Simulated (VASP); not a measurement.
# HfN (Fm-3m) in VASP: notebook

The runs below take HfN through single point, relaxation of cell and atoms, with r2SCAN.

All numbers are computed with VASP 6.6.1; they aren't measurements. Logs are shortened: lines on timing, memory, paths and dates and some standing lists are left out, and cuts for length are marked.

**1. The cell of the first run**

The structure is cubic, space group Fm-3m (No. 225). Conventional cell: a = 4.614 Å, b = 4.614 Å, c = 4.614 Å, α = 90.00°, β = 90.00°, γ = 90.00°. Hf (site symmetry m-3m) has 6 N at 2.31 Å within 3.0 Å. N (site symmetry m-3m) has 6 Hf at 2.31 Å within 3.0 Å.

**2. Single point, r2SCAN (12.28 Å³/atom)**

POSCAR reads:

```
HfN
1.0
    0.0000000000      2.3071136211      2.3071136211
    2.3071136211      0.0000000000      2.3071136211
    2.3071136211      2.3071136211      0.0000000000
Hf N
1 1
Direct
    0.0000000000      0.0000000000      0.0000000000
    0.5000000000      0.5000000000      0.5000000000
```

INCAR.step1 reads:

```
PREC = Accurate
ENCUT = 520
ISMEAR = 0
SIGMA = 0.1
LREAL = False
LASPH = True
NELM = 60
NBANDS = 14
GGA = PE
ALGO = Normal
EDIFF = 1E-4
LWAVE = True
LCHARG = False
```

INCAR.step2 reads:

```
PREC = Accurate
ENCUT = 520
EDIFF = 1E-6
ISMEAR = 0
SIGMA = 0.1
LREAL = False
LASPH = True
NELM = 60
ALGO = Normal
ISIF = 2
LWAVE = False
LCHARG = False
METAGGA = R2SCAN
LMIXTAU = True
NBANDS = 14
ISTART = 1
```

KPOINTS reads:

```
regular mesh
0
Gamma
  16 16 16
```

Potentials or basis: VASP PAW PBE potentials, release 64 (Hf_pv, N).

The run is started by

```
> cat potpaw_PBE.64/Hf_pv/POTCAR potpaw_PBE.64/N/POTCAR > POTCAR
> cp INCAR.step1 INCAR
> mpirun -np 1 vasp_std > vasp.out
> cp INCAR.step2 INCAR
> mpirun -np 1 vasp_std > vasp.out
```

OUTCAR:

```text
PREC = Accurate
   ENCUT = 520
   EDIFF = 1E-6
   ISMEAR = 0
   LREAL = False
   LASPH = True
   NELM = 60
   ISIF = 2
   METAGGA = R2SCAN
   ISTART = 1

 ion  position               nearest neighbor table
   1  0.000  0.000  0.000-   2 2.31   2 2.31   2 2.31   2 2.31   2 2.31   2 2.31
   2  0.500  0.500  0.500-   1 2.31   1 2.31   1 2.31   1 2.31   1 2.31   1 2.31

  LATTYP: Found a face centered cubic cell.
 ALAT       =     4.6142272422

  Lattice vectors:

 A1 = (   0.0000000000,   2.3071136211,   2.3071136211)
 A2 = (   2.3071136211,   0.0000000000,   2.3071136211)
 A3 = (   2.3071136211,   2.3071136211,   0.0000000000)

Analysis of symmetry for initial positions (statically):
=====================================================================
 Subroutine PRICEL returns:
 Original cell was already a primitive cell.

 Routine SETGRP: Setting up the symmetry group for a
 face centered cubic supercell.

 Subroutine GETGRP returns: Found 48 space group operations
 (whereof 48 operations were pure point group operations)
 out of a pool of 48 trial point group operations.

The static configuration has the point symmetry O_h .

Analysis of symmetry for dynamics (positions and initial velocities):
=====================================================================
 Subroutine PRICEL returns:
 Original cell was already a primitive cell.

 Routine SETGRP: Setting up the symmetry group for a
 face centered cubic supercell.

 Subroutine GETGRP returns: Found 48 space group operations
 (whereof 48 operations were pure point group operations)
 out of a pool of 48 trial point group operations.

The dynamic configuration has the point symmetry O_h .

 Subroutine INISYM returns: Found 48 space group operations
 (whereof 48 operations are pure point group operations),
 and found     1 'primitive' translations

----------------------------------------------------------------------------------------

                                     Primitive cell

  volume of cell :      24.5605

  direct lattice vectors                    reciprocal lattice vectors
     0.000000000  2.307113621  2.307113621    -0.216721013  0.216721013  0.216721013
     2.307113621  0.000000000  2.307113621     0.216721013 -0.216721013  0.216721013
     2.307113621  2.307113621  0.000000000     0.216721013  0.216721013 -0.216721013

  length of vectors
     3.262751373  3.262751373  3.262751373     0.375371805  0.375371805  0.375371805

  position of ions in fractional coordinates (direct lattice)
     0.000000000  0.000000000  0.000000000
     0.500000000  0.500000000  0.500000000

  ion indices of the primitive-cell ions
   primitive index   ion index
                 1           1
                 2           2

----------------------------------------------------------------------------------------

 KPOINTS: regular mesh

Automatic generation of k-mesh.
 Grid dimensions read from file:
 generate k-points for:   16   16   16

 Generating k-lattice:

  Cartesian coordinates                     Fractional coordinates (reciprocal lattice)
    -0.013545063  0.013545063  0.013545063     0.062500000  0.000000000  0.000000000
     0.013545063 -0.013545063  0.013545063     0.000000000  0.062500000  0.000000000
     0.013545063  0.013545063 -0.013545063     0.000000000  0.000000000  0.062500000

  Length of vectors
     0.023460738  0.023460738  0.023460738

  Shift w.r.t. Gamma in fractional coordinates (k-lattice)
     0.000000000  0.000000000  0.000000000

 Subroutine IBZKPT returns following result:
 ===========================================

 Found    145 irreducible k-points:

 Following reciprocal coordinates:
            Coordinates               Weight
  0.000000  0.000000  0.000000      1.000000
  0.062500  0.000000  0.000000      8.000000
  0.125000  0.000000  0.000000      8.000000
  0.187500  0.000000  0.000000      8.000000
  0.250000  0.000000  0.000000      8.000000
  0.312500  0.000000  0.000000      8.000000
[... 16 lines left out ...]
 -0.125000  0.062500  0.000000     24.000000
 -0.062500  0.062500  0.000000     12.000000
 [... further k-points ...]
   k-points           NKPTS =    145   k-points in BZ     NKDIM =    145   number of bands    NBANDS=     14
   number of dos      NEDOS =    301   number of ions     NIONS =      2
   total plane-waves  NPLWV =  13824
   dimension x,y,z NGX =    24 NGY =   24 NGZ =   24
   dimension x,y,z NGXF=    48 NGYF=   48 NGZF=   48
   ions per type =               1   1
   NGX,Y,Z   is equivalent  to a cutoff of  12.23, 12.23, 12.23 a.u.
   NGXF,Y,Z  is equivalent  to a cutoff of  24.46, 24.46, 24.46 a.u.
 SYSTEM =  unknown system
   PREC   = accura    normal or accurate (medium, high low for compatibility)
   ISTART =      1    job   : 0-new  1-cont  2-samecut
   ICHARG =      0    charge: 1-file 2-atom 10-const
   ISPIN  =      1    spin polarized calculation?
   LNONCOLLINEAR =      F non collinear calculations
[... 29 lines left out ...]
   METAGGA = R2SCAN    functional components
   LHFCALC =     F    Hartree Fock is set to
   AEXX    =    0.0000 exact exchange contribution
   IVDW    =     0    specifies the selected vdW correction
   LEPSILON=     F    determine dielectric tensor
   LRPA    =     F    only Hartree local field effects (RPA)
 non-spin polarized calculation
 Gauss-broadening in eV      SIGMA  =   0.10
  energy-cutoff  :      520.00
  volume of cell :       24.56
 maximum number of plane-waves:       684
   NGX = 13   NGY = 13   NGZ = 13

 number of electron      15.0000000 magnetization

 Free energy of the ion-electron system (eV)
  ---------------------------------------------------
  ext. energy  EPLUGINS =         0.00000000
  ---------------------------------------------------
  free energy    TOTEN  =       -58.15025835 eV

  energy without entropy =      -58.14729115  energy(sigma->0) =      -58.14877475

 E-fermi :   7.9712     XC(G=0): -13.1944

 val. band max:        7.9672237699   @ k =  -0.1250   0.0625   0.0000
 cond. band min:       7.9808068072   @ k =   0.3750   0.1250   0.0000
 fundamental gap:      0.0135830373
 Fermi energy:         7.9712361329

 k-point     1 :       0.0000    0.0000    0.0000
  band No.  band energies     occupation
      1     -24.8138      2.00000
      2     -24.8138      2.00000
      3     -24.8138      2.00000
      4     -10.3408      2.00000
      5       4.6356      2.00000
      6       4.6356      2.00000
      7       4.6356      2.00000
      8       7.6656      1.99998
      9       7.6656      1.99998
     10       7.6656      1.99998
     11       9.4362      0.00000
     12       9.8345      0.00000
     13       9.8345      0.00000
     14      17.8637      0.00000

 k-point     2 :       0.0625    0.0000    0.0000
  band No.  band energies     occupation
      1     -24.8451      2.00000
      2     -24.8164      2.00000
      3     -24.8164      2.00000
      4     -10.2625      2.00000
      5       4.2483      2.00000
      6       4.4239      2.00000
      7       4.4239      2.00000
      8       7.7608      1.99709
      9       7.7907      1.98933
     10       7.7907      1.98933
     11       9.7359      0.00000
     12      10.1153      0.00000
     13      10.1153      0.00000
     14      18.1509      0.00000

 k-point     3 :       0.1250    0.0000    0.0000
  band No.  band energies     occupation
      1     -24.9331      2.00000
      2     -24.8239      2.00000
      3     -24.8239      2.00000
      4     -10.0368      2.00000
      5       3.3669      2.00000
      6       3.9213      2.00000
      7       3.9213      2.00000
      8       7.9292      1.44752
      9       8.1246      0.03006
     10       8.1246      0.03006
     11      10.4984      0.00000
     12      10.8562      0.00000
     13      10.8562      0.00000
     14      18.6387      0.00000
[... 324 lines left out ...]
 k-point    23 :      -0.1250    0.0625    0.0000
  band No.  band energies     occupation
      1     -24.9843      2.00000
      2     -24.8508      2.00000
      3     -24.8199      2.00000
      4      -9.8765      2.00000
      5       2.7908      2.00000
      6       3.4826      2.00000
      7       3.8958      2.00000
      8       7.9672      1.04525
      9       8.1061      0.05652
     10       8.7684      0.00000
     11      10.2549      0.00000
     12      11.4950      0.00000
     13      11.7639      0.00000
     14      18.6387      0.00000

 k-point    24 :      -0.0625    0.0625    0.0000
  band No.  band energies     occupation
      1     -24.8885      2.00000
      2     -24.8327      2.00000
      3     -24.8153      2.00000
      4     -10.1369      2.00000
      5       3.6594      2.00000
      6       4.0305      2.00000
      7       4.3244      2.00000
      8       7.8012      1.98383
      9       7.8316      1.95165
     10       8.2313      0.00023
     11       9.8118      0.00000
     12      10.5815      0.00000
     13      10.7967      0.00000
     14      18.6054      0.00000

 [... further k-points ...]

------------------------ aborting loop because EDIFF is reached ----------------------------------------

  FORCE on cell =-STRESS in cart. coord.  units (eV):
  Direction    XX          YY          ZZ          XY          YZ          ZX
  --------------------------------------------------------------------------------------
  -------------------------------------------------------------------------------------
  Total       -2.6073531     -2.6073531     -2.6073531      0.0000000      0.0000000      0.0000000
  in kB     -170.0879292   -170.0879292   -170.0879292      0.0000000      0.0000000      0.0000000
  external PRESSURE =    -170.0879292 kB  Pullay stress =       0.0000000 kB

 VOLUME and BASIS-vectors are now :
 -----------------------------------------------------------------------------
  energy-cutoff  :      520.00
  volume of cell :       24.56
      direct lattice vectors                 reciprocal lattice vectors
     0.000000000  2.307113621  2.307113621    -0.216721013  0.216721013  0.216721013
     2.307113621  0.000000000  2.307113621     0.216721013 -0.216721013  0.216721013
     2.307113621  2.307113621  0.000000000     0.216721013  0.216721013 -0.216721013

 POSITION                                       TOTAL-FORCE (eV/Angst)
 -----------------------------------------------------------------------------------
      0.00000      0.00000      0.00000        -0.000000      0.000000     -0.000000
      2.30711      2.30711      2.30711         0.000000     -0.000000      0.000000
 -----------------------------------------------------------------------------------
    total drift:                                0.000000     -0.000000     -0.000000

  FREE ENERGIE OF THE ION-ELECTRON SYSTEM (eV)
  ---------------------------------------------------
  free  energy   TOTEN  =       -58.1502583541 eV

  energy  without entropy=      -58.1472911463  energy(sigma->0) =      -58.14877475
```

Run time: 90 s. Hardware: 1 thread of Intel Xeon 8481C, shared host; peak memory 0.18 GiB.

What came out:

```
Free energy            : -58.1503 eV
Pressure               : -17.0 GPa
Band gap on the k mesh : zero (an odd number of electrons rules out a gap without spin polarisation)
```

Caveat: the cell stands under tension; the PAW data sets were made with another functional, which shifts forces and pressure a little; spin-orbit coupling is left out, which moves the levels of the heavy elements; an odd number of electrons without spin polarisation forces a metal; a magnetic or distorted state may lie lower.

**3. Single point, r2SCAN (12.74 Å³/atom)**

This run uses another cell than the first one, of 12.74 Å³/atom.

POSCAR reads:

```
HfN
1.0
    0.0000000000      2.3357763484      2.3357763484
    2.3357763484      0.0000000000      2.3357763484
    2.3357763484      2.3357763484      0.0000000000
Hf N
1 1
Direct
    0.0000000000      0.0000000000      0.0000000000
    0.5000000000      0.5000000000      0.5000000000
```

INCAR.step1, as its differences from that of step 2:

```diff
@@ -6,3 +6,3 @@
 LASPH = True
-NELM = 60
+NELM = 80
 NBANDS = 14
```

INCAR.step2, as its differences from that of step 2:

```diff
@@ -7,3 +7,3 @@
 LASPH = True
-NELM = 60
+NELM = 80
 ALGO = Normal
```

KPOINTS is that of step 2.

Potentials or basis: VASP PAW PBE potentials, release 64 (Hf_pv, N).

The run is started by

```
> cat potpaw_PBE.64/Hf_pv/POTCAR potpaw_PBE.64/N/POTCAR > POTCAR
> cp INCAR.step1 INCAR
> mpirun -np 1 vasp_std > vasp.out
> cp INCAR.step2 INCAR
> mpirun -np 1 vasp_std > vasp.out
```

Run time: 3.3 min. Hardware: 1 thread of Intel Xeon 8481C, shared host; peak memory 0.21 GiB.

Results (log left out):

- Free energy: -58.0311 eV
- Pressure: -24.3 GPa
- Band gap on the k mesh: zero (an odd number of electrons rules out a gap without spin polarisation)

Levels at points of the mesh, in eV from the Fermi level:
```csv
k point,band 6,band 7,band 8,band 9,band 10,band 11
"(0.00, 0.00, 0.00)",-3.28,-3.28,-0.29,-0.29,-0.29,1.14
"(0.50, 0.00, 0.00)",-6.13,-6.13,2.94,3.28,3.28,4.10
"(0.50, 0.50, 0.00)",-4.03,-4.03,-3.45,3.63,4.69,4.81
```

Caveat: the cell stands under tension; the PAW data sets were made with another functional, which shifts forces and pressure a little; spin-orbit coupling is left out, which moves the levels of the heavy elements; an odd number of electrons without spin polarisation forces a metal; a magnetic or distorted state may lie lower.

**4. Relaxation of cell and atoms, r2SCAN**

This run uses another cell than the first one, of 11.48 Å³/atom.

POSCAR reads:

```
HfN
1.0
    0.0000000000      2.2560000000      2.2560000000
    2.2560000000      0.0000000000      2.2560000000
    2.2560000000      2.2560000000      0.0000000000
Hf N
1 1
Direct
    0.0000000000      0.0000000000      0.0000000000
    0.5000000000      0.5000000000      0.5000000000
```

INCAR.step1 reads:

```
SYSTEM = HfN
  ALGO = Normal
  EDIFF = 1E-4
  ENCUT = 600
  GGA = PE
  ISMEAR = 0
  LASPH = .True.
  LCHARG = .False.
  LREAL = .False.
  LWAVE = .True.
  NELM = 60
  PREC = Accurate
  SIGMA = 0.1
```

INCAR.step2 reads:

```
SYSTEM = HfN
  ALGO = Normal
  EDIFF = 1E-6
  EDIFFG = -0.005
  ENCUT = 600
  IBRION = 2
  ISIF = 3
  ISMEAR = 0
  ISTART = 1
  LASPH = .True.
  LCHARG = .False.
  LMIXTAU = .True.
  LREAL = .False.
  LWAVE = .False.
  METAGGA = R2SCAN
  NELM = 60
  NSW = 100
  PREC = Accurate
  SIGMA = 0.1
```

KPOINTS reads:

```
k-points
0
Gamma
  16 16 16
  0 0 0
```

The run is started by

```
> cat potpaw_PBE.64/Hf_pv/POTCAR potpaw_PBE.64/N/POTCAR > POTCAR
> cp INCAR.step1 INCAR
> mpirun -np 1 vasp_std > vasp.out
> cp INCAR.step2 INCAR
> mpirun -np 1 vasp_std > vasp.out
```

Run time: 4.7 min. Hardware: 1 thread of Intel Xeon 8481C, shared host; peak memory 0.21 GiB.

Results (log left out):

| Item | Value |
| --- | --- |
| Free energy | -58.2391 eV |
| Relaxed volume | 11.48 Å³/atom |
| Relaxed cell | a = 3.190 Å, b = 3.190 Å, c = 3.190 Å, α = 60.00°, β = 60.00°, γ = 60.00° |
| Space group after relaxing (to 0.1 Å) | Fm-3m (No. 225) |
| Ionic steps | 3 |
| Pressure after relaxing | 0.1 GPa |
| Band gap on the k mesh | zero (an odd number of electrons rules out a gap without spin polarisation) |

Final structure:
```xyz
2
Lattice="0.0000 2.2557 2.2557 2.2557 0.0000 2.2557 2.2557 2.2557 0.0000" Properties=species:S:1:pos:R:3 pbc="T T T"
Hf    0.0000    0.0000    0.0000
N     2.2557    2.2557    2.2557
```

Levels at points of the mesh, in eV from the Fermi level:
```tsv
k point	band 4	band 5	band 6	band 7	band 8	band 9	band 10	band 11
(0.00, 0.00, 0.00)	-18.73	-3.43	-3.43	-3.43	-0.34	-0.34	-0.34	2.11
(0.50, 0.00, 0.00)	-16.02	-9.37	-6.67	-6.67	3.41	3.80	3.80	4.63
(0.50, 0.50, 0.00)	-17.67	-5.94	-4.14	-4.14	-3.91	4.16	5.59	5.59
```

Caveat: the PAW data sets were made with another functional, which shifts forces and pressure a little; spin-orbit coupling is left out, which moves the levels of the heavy elements; an odd number of electrons without spin polarisation forces a metal; a magnetic or distorted state may lie lower.

**5. Single point, r2SCAN**

This run uses another cell than the first one, of 11.48 Å³/atom.

POSCAR is that of step 4.

INCAR.step1 reads:

```
SYSTEM = HfN
PREC     = Accurate       ! precision mode
ENCUT    = 660            ! plane-wave cutoff, eV
ISMEAR   = 0              ! smearing method
SIGMA    = 0.1            ! smearing width, eV
LREAL    = .False.        ! projectors in reciprocal space
LASPH    = .True.         ! aspherical terms in the spheres
NELM     = 120            ! most SCF steps
NBANDS   = 14             ! bands
GGA      = PE             ! functional
ALGO     = Normal         ! electronic algorithm
EDIFF    = 1E-5           ! SCF threshold, eV
LWAVE    = .True.         ! write WAVECAR
LCHARG   = .False.        ! write CHGCAR
GGA_COMPAT= .False.
```

INCAR.step2 reads:

```
SYSTEM = HfN
PREC     = Accurate       ! precision mode
ENCUT    = 660            ! plane-wave cutoff, eV
EDIFF    = 1E-6           ! SCF threshold, eV
ISMEAR   = 0              ! smearing method
SIGMA    = 0.1            ! smearing width, eV
LREAL    = .False.        ! projectors in reciprocal space
LASPH    = .True.         ! aspherical terms in the spheres
NELM     = 120            ! most SCF steps
ALGO     = Normal         ! electronic algorithm
ISIF     = 2              ! what is computed and relaxed
LWAVE    = .False.        ! write WAVECAR
LCHARG   = .False.        ! write CHGCAR
METAGGA  = R2SCAN         ! meta-GGA
LMIXTAU  = .True.       
NBANDS   = 14             ! bands
ISTART   = 1            
GGA_COMPAT= .False.
```

KPOINTS reads:

```
Automatic mesh
0
Gamma
  8 8 8
  0 0 0
```

The run is started by

```
> cat potpaw_PBE.64/Hf_pv/POTCAR potpaw_PBE.64/N/POTCAR > POTCAR
> cp INCAR.step1 INCAR
> mpirun -np 1 vasp_std > vasp.out
> cp INCAR.step2 INCAR
> mpirun -np 1 vasp_std > vasp.out
```

Run time: 50 s. Hardware: 1 thread of Intel Xeon 8481C, shared host; peak memory 0.17 GiB.

It converged, with:

```
Free energy            : -58.2225 eV
Pressure               : 0.1 GPa
Band gap on the k mesh : zero (an odd number of electrons rules out a gap without spin polarisation)
```

Levels at points of the mesh, in eV from the Fermi level:
```
           k point  band 4  band 5  band 6  band 7  band 8  band 9  band 10  band 11  band 12  band 13
(0.00, 0.00, 0.00)  -18.72   -3.42   -3.42   -3.42   -0.34   -0.34    -0.34     2.02     2.02     2.10
(0.50, 0.00, 0.00)  -16.01   -9.36   -6.66   -6.66    3.40    3.80     3.80     4.62     9.13     9.13
(0.50, 0.50, 0.00)  -17.66   -5.93   -4.13   -4.13   -3.92    4.15     5.58     5.58     5.86     8.55
```

Caveat: the PAW data sets were made with another functional, which shifts forces and pressure a little; spin-orbit coupling is left out, which moves the levels of the heavy elements; an odd number of electrons without spin polarisation forces a metal; a magnetic or distorted state may lie lower.

**6. The runs side by side**

| task | cell | k mesh | cutoff (eV) | gap on the mesh (eV) | pressure (GPa) |
| --- | --- | --- | --- | --- | --- |
| single point | a = 3.263 Å, angles 60.0°, 2 atoms | 16 × 16 × 16 | 520 | none | -17.0 |
| single point | a = 3.303 Å, angles 60.0°, 2 atoms | 16 × 16 × 16 | 520 | none | -24.3 |
| relaxation of cell and atoms | relaxed from a = 3.190 Å, angles 60.0°, 2 atoms | 16 × 16 × 16 | 600 | none | 0.1 |
| single point | a = 3.190 Å, angles 60.0°, 2 atoms | 8 × 8 × 8 | 660 | none | 0.1 |

Alike in all rows: level r2SCAN; potentials or basis VASP PAW PBE potentials, release 64 (Hf_pv, N); no spin polarisation; smearing gaussian 0.1 eV.

Caveats: the PAW data sets were made with another functional, which shifts forces and pressure a little; spin-orbit coupling is left out, which moves the levels of the heavy elements; an odd number of electrons without spin polarisation forces a metal; a magnetic or distorted state may lie lower; the cell stands under tension (at least some runs).

Absolute energies hang on the potentials; compare differences alone.

The gap in the log of VASP goes by the Fermi energy; the results here count the filled bands.